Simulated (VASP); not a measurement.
Wanted: the native input for a VASP 6.6.1 run.

```
Task                   : single point
Functional             : r2SCAN
Potentials or basis    : VASP PAW PBE potentials, release 64 (I)
Cutoff                 : 520 eV
k mesh                 : 6 × 6 × 4
Occupations            : gaussian, width 0.1 eV
Spin                   : no spin polarisation
Dipole correction      : no
Further INCAR settings : ALGO = Normal; EDIFF = 1e-06; NBANDS = 18
```

I:

```
I
1.0
     4.78929    0.00000    0.00000
    -2.39464    4.14764    0.00000
     0.00000    0.00000    6.16648
I
3
Direct
  0.33370 0.00000 0.33333
  0.00000 0.33370 0.66667
  0.66630 0.66630 0.00000
```

The input as run:

POSCAR

```
I
1.0
    4.7892859438      0.0000000001      0.0000000000
   -2.3946429719      4.1476432933      0.0000000000
    0.0000000000      0.0000000000      6.1664815721
I
3
Direct
    0.3336959757      0.0000000000      0.3333333333
    0.0000000000      0.3336959757      0.6666666667
    0.6663040243      0.6663040243      0.0000000000
```

INCAR.step1

```
SYSTEM = I
PREC = Accurate ; ENCUT = 520
ISMEAR = 0 ; SIGMA = 0.1
LREAL = .FALSE. ; LASPH = .TRUE.
NELM = 100 ; NBANDS = 18
GGA = PE ; ALGO = Normal
EDIFF = 1E-4 ; LWAVE = .TRUE.
LCHARG = .FALSE.
```

INCAR.step2

```
SYSTEM = I
PREC = Accurate ; ENCUT = 520
EDIFF = 1E-6 ; ISMEAR = 0
SIGMA = 0.1 ; LREAL = .FALSE.
LASPH = .TRUE. ; NELM = 100
ALGO = Normal ; ISIF = 2
LWAVE = .FALSE. ; LCHARG = .FALSE.
METAGGA = R2SCAN ; LMIXTAU = .TRUE.
NBANDS = 18 ; ISTART = 1
```

KPOINTS

```
regular mesh
0
G
  6 6 4
  0 0 0
```

Potentials or basis: VASP PAW PBE potentials, release 64 (I).

Run with:

```console
$ cat potpaw_PBE.64/I/POTCAR > POTCAR
$ cp INCAR.step1 INCAR
$ mpirun -np 1 vasp_std > vasp.out
$ cp INCAR.step2 INCAR
$ mpirun -np 1 vasp_std > vasp.out
```

Results of the run:

| Quantity | Value |
| --- | --- |
| Pressure | 0.1 GPa |
| Largest force | 0.005 eV/Å |
| Band gap on the k mesh | zero (an odd number of electrons rules out a gap without spin polarisation) |

Caveat: the PAW data sets were made with another functional, which shifts forces and pressure a little; spin-orbit coupling is left out, which moves the levels of the heavy elements; an odd number of electrons without spin polarisation forces a metal; a magnetic or distorted state may lie lower.

Run time: 2.1 min on 1 thread of AMD EPYC 9R45 96-Core Processor (Zen 5), on a shared host, peak memory 0.23 GiB.
